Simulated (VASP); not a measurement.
Si5H2Cl, 32 atoms in the cell. The cell holds a slab with vacuum, 32 atoms: a = 7.679 Å, b = 7.679 Å, c = 20.220 Å, α = 90.00°, β = 90.00°, γ = 90.00°. 

| Property | Result |
| --- | --- |
| Program | VASP 6.6.1 |
| Task | single point |
| Functional | PBE |
| Dispersion | D3(BJ) |
| Potentials or basis | VASP PAW PBE potentials, release 64 (H, Si, Cl) |
| Cutoff | 400 eV |
| k mesh | 1 × 1 × 1 |
| Occupations | fermi-dirac, width 0.02 eV |
| Spin | no spin polarisation |
| Dipole correction | no |
| Further INCAR settings | LREAL = Auto; ALGO = Normal; EDIFF = 1e-06; NBANDS = 80; NELMDL = -8 |

Potentials or basis: VASP PAW PBE potentials, release 64 (H, Si, Cl).

The run is started by

```sh
$ cat potpaw_PBE.64/H/POTCAR potpaw_PBE.64/Si/POTCAR potpaw_PBE.64/Cl/POTCAR > POTCAR
$ mpirun -np 1 vasp_gam > vasp.out
```

Hardware: 1 thread of Intel Xeon 8481C (shared host).

Question: How long does it take, and how much memory?

Answer: Run time: 6 min on 1 thread of Intel Xeon 8481C (shared host), peak memory 0.78 GiB. Counts: scf iterations 45, k points 1.
